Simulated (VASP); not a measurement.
A run of VASP 6.6.1:

Contents of INCAR:

```
SYSTEM = La2GaCo2
  PREC = Accurate
  ENCUT = 600
  EDIFF = 1E-6
  ISMEAR = -5
  SIGMA = 0.1
  LREAL = .FALSE.
  LASPH = .TRUE.
  NELM = 200
  ALGO = Normal
  ISIF = 2
  LWAVE = .FALSE.
  LCHARG = .FALSE.
  GGA = PE
  NBANDS = 64
  GGA_COMPAT = .FALSE.
  LMAXMIX = 6
```

KPOINTS

```
regular mesh
0
G
  4 4 3
  0 0 0
```

The input POSCAR:

```
La2GaCo2
1.0
    4.9069430000      2.8684780000      0.0000000000
    4.9069430000     -2.8684780000      0.0000000000
    1.9048550000      0.0000000000     -7.7029440000
Co La Ga
4 4 2
Direct
    0.2810600000      0.9985800000      0.9940500000
    0.0014200000      0.7189400000      0.5059500000
    0.7189400000      0.0014200000      0.0059500000
    0.9985800000      0.2810600000      0.4940500000
    0.5001900000      0.2083100000      0.6457100000
    0.7916900000      0.4998100000      0.8542900000
    0.4998100000      0.7916900000      0.3542900000
    0.2083100000      0.5001900000      0.1457100000
    0.1252000000      0.8748000000      0.7500000000
    0.8748000000      0.1252000000      0.2500000000
```

Potentials or basis: VASP PAW PBE potentials, release 64 (Co, La, Ga_d).

The run is started by

```console
$ cat potpaw_PBE.64/Co/POTCAR potpaw_PBE.64/La/POTCAR potpaw_PBE.64/Ga_d/POTCAR > POTCAR
$ mpirun -np 1 vasp_std > vasp.out
```

Hardware: 1 thread of AMD EPYC 7R13, on a shared host.

**Question.** How long does it take, and how much memory?

**Answer.** Wall time 23 min on 1 thread of AMD EPYC 7R13 (shared host), peak memory 0.56 GiB. Counts: scf iterations 23, k points 17.
